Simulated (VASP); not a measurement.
Input of a VASP 6.6.1 run:

Contents of INCAR:

```
  PREC = Accurate
  ENCUT = 520
  EDIFF = 1E-7
  ISMEAR = 0
  SIGMA = 0.15
  LREAL = False
  LASPH = True
  NELM = 60
  ALGO = Fast
  ISIF = 2
  LWAVE = False
  LCHARG = True
  GGA = PS
  LELF = True
  LVHAR = True
  NBANDS = 12
```

File KPOINTS:

```
regular mesh
0
Gamma
  32 32 32
```

File POSCAR:

```
Cu
1.0
    0.0000000000      1.8319005533      1.6853485091
    1.8319005533      0.0000000000      1.6853485091
    1.8319005533      1.8319005533      0.0000000000
Cu
1
Direct
    0.0000000000      0.0000000000      0.0000000000
```

Potentials or basis: VASP PAW PBE potentials, release 64 (Cu).

Launch:

```sh
$ cat potpaw_PBE.64/Cu/POTCAR > POTCAR
$ mpirun -np 1 vasp_std > vasp.out
```

Question: What does it give for the pressure?

Answer: 1.0 GPa.

Question: Predict the band gap on the k mesh.

Answer: Zero (an odd number of electrons rules out a gap without spin polarisation).

Stress tensor (GPa, compression positive):
```
-0.08  0.00  0.00
 0.00 -0.08  0.00
 0.00  0.00  3.27
```

Caveat: the PAW data sets were made with another functional, which shifts forces and pressure a little.

The PBEsol single point behind this took 7.1 min (wall time) on one MPI rank of Intel Xeon Platinum 8259CL (Skylake/Cascade Lake). The host was shared with other jobs, which can slow a run.
